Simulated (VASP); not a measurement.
Input of a VASP 6.6.1 run:

INCAR

```
SYSTEM = Si2SnB3
  ALGO = Normal
  EDIFF = 1E-7
  ENCUT = 520
  GGA = PE
  ISIF = 2
  ISMEAR = 0
  LASPH = .True.
  LCHARG = .False.
  LREAL = .False.
  LWAVE = .False.
  NBANDS = 24
  NELM = 80
  PREC = Accurate
  SIGMA = 0.1
```

File KPOINTS:

```
k-points
0
Gamma
  6 6 2
  0 0 0
```

POSCAR

```
Si2SnB3
1.0
    3.3871585637      0.0000000000      0.0000000000
   -1.6935792818      2.9333653628      0.0000000000
    0.0000000000      0.0000000000      8.3854097658
Si Sn B
2 1 3
Direct
    0.6666666667      0.3333333333      0.8739976816
    0.6666666667      0.3333333333      0.2745245072
    0.3333333333      0.6666666667      0.6209566142
    0.0000000000      0.0000000000      0.2424836065
    0.0000000000      0.0000000000      0.0382482467
    0.3333333333      0.6666666667      0.9497903536
```

Potentials or basis: VASP PAW PBE potentials, release 64 (Si, Sn_d, B).

Run with:

```bash
$ cat potpaw_PBE.64/Si/POTCAR potpaw_PBE.64/Sn_d/POTCAR potpaw_PBE.64/B/POTCAR > POTCAR
$ mpirun -np 1 vasp_std > vasp.out
```

Q: Predict the band gap on the k mesh.

A: Zero (an odd number of electrons rules out a gap without spin polarisation).

Q: Predict the pressure.

A: 0.0 GPa.

Forces in eV/Å, atoms in the order of the input:
```
Si   0.000  0.000  0.007
Si   0.000  0.000  0.003
Sn   0.000  0.000 -0.016
B    0.000  0.000  0.019
B    0.000  0.000  0.003
B    0.000  0.000 -0.016
```

Caveat: the k points lie up to 0.37 Å⁻¹ apart, too coarse for converged energies and pressures of a metal; spin-orbit coupling is left out, which moves the levels of the heavy elements; an odd number of electrons without spin polarisation forces a metal; a magnetic or distorted state may lie lower.

Cost: the PBE single point behind this (6 atoms in its input) took 22 s (wall time) on one MPI rank of AMD EPYC 9R45 (Zen 5). The host was shared with other jobs.
